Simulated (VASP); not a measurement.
Write the native input for VASP 6.6.1 that does the following.

```yaml
Task: single point
Functional: PBE
Potentials_or_basis: VASP PAW PBE potentials, release 64 (K_sv, Cu, Pb_d)
Cutoff: 520 eV
k_mesh: 6 × 6 × 2
Occupations: gaussian, width 0.1 eV
Spin: no spin polarisation
Dipole_correction: no
Further_INCAR_settings: ALGO = Normal; EDIFF = 1e-06; NBANDS = 40
```

The structure of K4CuPb lies in POSCAR:

```
K4CuPb
1.0
    4.3923095000      0.0000000000      0.0000000000
   -2.1961547500      3.8038516100      0.0000000000
    0.0000000000      0.0000000000      9.5456275600
K Cu Pb
4 1 1
Direct
    0.3333333300      0.6666666700      0.7444408500
    0.3333333300      0.6666666700      0.2555591500
    0.6666666700      0.3333333300      0.7444408500
    0.6666666700      0.3333333300      0.2555591500
    0.0000000000      0.0000000000      0.0000000000
    0.0000000000      0.0000000000      0.5000000000
```

The cell was generated, and may not be a known phase.

These files were run (other wordings do the same):

INCAR

```
SYSTEM = K4CuPb
PREC     = Accurate       ! precision mode
ENCUT    = 520            ! plane-wave cutoff, eV
EDIFF    = 1E-6           ! SCF threshold, eV
ISMEAR   = 0              ! smearing method
SIGMA    = 0.1            ! smearing width, eV
LREAL    = .False.        ! projectors in reciprocal space
LASPH    = .True.         ! aspherical terms in the spheres
NELM     = 80             ! most SCF steps
ALGO     = Normal         ! electronic algorithm
ISIF     = 2              ! what is computed and relaxed
LWAVE    = .False.        ! write WAVECAR
LCHARG   = .False.        ! write CHGCAR
GGA      = PE             ! functional
NBANDS   = 40             ! bands
```

KPOINTS

```
regular mesh
0
Gamma
  6 6 2
  0 0 0
```

Potentials or basis: VASP PAW PBE potentials, release 64 (K_sv, Cu, Pb_d).

The run is started by

```bash
$ cat potpaw_PBE.64/K_sv/POTCAR potpaw_PBE.64/Cu/POTCAR potpaw_PBE.64/Pb_d/POTCAR > POTCAR
$ mpirun -np 1 vasp_std > vasp.out
```

It gave:

The pressure is 12.2 GPa, the largest force is 0.382 eV/Å and the band gap on the k mesh is zero (an odd number of electrons rules out a gap without spin polarisation).

Caveat: the stress differs along the axes, from 1 to 18 GPa; spin-orbit coupling is left out, which moves the levels of the heavy elements.

It took 48 s on 1 thread of Intel(R) Xeon(R) 6975P-C (Granite Rapids), on a shared host, peak memory 0.33 GiB.
